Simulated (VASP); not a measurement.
# Be: relaxation of cell and atoms with PBE

The system is Be.

```
Be
1.0
    -1.57510    0.02958   -1.58149
    -1.57695   -3.11250    1.64249
    -1.63454    3.11093    1.58177
Be
4
Cartesian
  0.0477 0.0635 0.0708
  -1.5775 -1.5888 0.0057
  -1.6925 1.5794 -0.0298
  -1.5644 -0.0261 1.5961
```

```
Program                : VASP 6.6.1
Task                   : relaxation of cell and atoms
Functional             : PBE
Potentials or basis    : VASP PAW PBE potentials, release 64 (Be)
Cutoff                 : 600 eV
k mesh                 : 10 × 6 × 6
Occupations            : gaussian, width 0.2 eV
Spin                   : no spin polarisation
Dipole correction      : no
Further INCAR settings : ALGO = Fast; EDIFF = 1e-07; IBRION = 2; EDIFFG = -0.025; NSW = 80; ISIF = 3
```

| Property | Result |
| --- | --- |
| Relaxed volume | 7.89 Å³/atom |
| Relaxed cell | a = 2.239 Å, b = 3.864 Å, c = 3.863 Å, α = 109.21°, β = 89.95°, γ = 90.05° |
| Space group after relaxing (to 0.1 Å) | Fm-3m (No. 225) |
| Energy gained by relaxing | 35.8 meV/atom |
| Ionic steps | 8 |
| Pressure after relaxing | -0.2 GPa |
| Largest force after relaxing | 0.024 eV/Å |
| Band gap on the k mesh | zero (bands 4 and 5 overlap by 0.95 eV) |

Forces on the atoms (eV/Å):
```
Be   0.007 -0.022  0.001
Be  -0.007  0.017 -0.005
Be  -0.005  0.001 -0.002
Be   0.005  0.004  0.006
```

Stress tensor (GPa, compression positive):
```
-0.17  0.09  0.26
 0.09 -0.13  0.17
 0.26  0.17 -0.15
```

The path:
| step | energy change (eV) | largest force (eV/Å) | pressure (GPa) | volume (Å³) |
| --- | --- | --- | --- | --- |
| 1 | 0.0000 | 1.0746 | 0.91 | 31.60 |
| 2 | -0.1082 | 0.4534 | -0.82 | 31.80 |
| 3 | -0.1219 | 0.3334 | -1.22 | 31.89 |
| 4 | -0.1221 | 0.3242 | -1.25 | 31.90 |
| 5 | -0.1372 | 0.1569 | -0.30 | 31.61 |
| 6 | -0.1405 | 0.1300 | 0.47 | 31.40 |
| 7 | -0.1428 | 0.0538 | 0.07 | 31.50 |
| 8 | -0.1431 | 0.0235 | -0.15 | 31.56 |

Final structure:
```
Be
1.0
    -1.58342    0.00095   -1.58323
    -1.58132   -3.14984    1.58406
    -1.58330    3.14904    1.58028
Be
4
Cartesian
  -1.5822 -3.1474 1.5842
  -3.1646 1.5728 1.5808
  -1.5833 1.5754 -0.0010
  -1.5825 -0.0014 1.5814
```

Levels at points of the mesh, in eV from the Fermi level:
```tsv
k point	band 1	band 2	band 3	band 4	band 5	band 6	band 7	band 8
(0.00, 0.00, 0.00)	-11.82	-5.24	-5.23	-2.55	0.05	0.06	3.97	9.49
(0.50, 0.00, 0.00)	-6.29	-6.29	0.98	0.98	1.00	1.00	3.13	3.13
(0.00, 0.50, 0.00)	-9.76	-9.75	-4.30	-4.28	2.66	2.68	9.20	9.22
(0.50, 0.50, 0.00)	-4.35	-4.35	-4.35	-4.35	2.68	2.69	2.71	2.72
(0.00, 0.00, 0.50)	-9.76	-9.75	-4.30	-4.29	2.66	2.67	9.22	9.23
(0.50, 0.00, 0.50)	-4.36	-4.35	-4.35	-4.34	2.67	2.69	2.70	2.72
(0.00, 0.50, 0.50)	-9.02	-9.02	-6.28	-6.28	4.65	4.65	9.77	9.78
(0.50, 0.50, 0.50)	-5.25	-5.24	-2.66	-2.66	0.03	0.06	3.83	3.83
```

It took 2.8 min on 1 thread of Intel Xeon 8481C, on a shared host, peak memory 0.18 GiB.
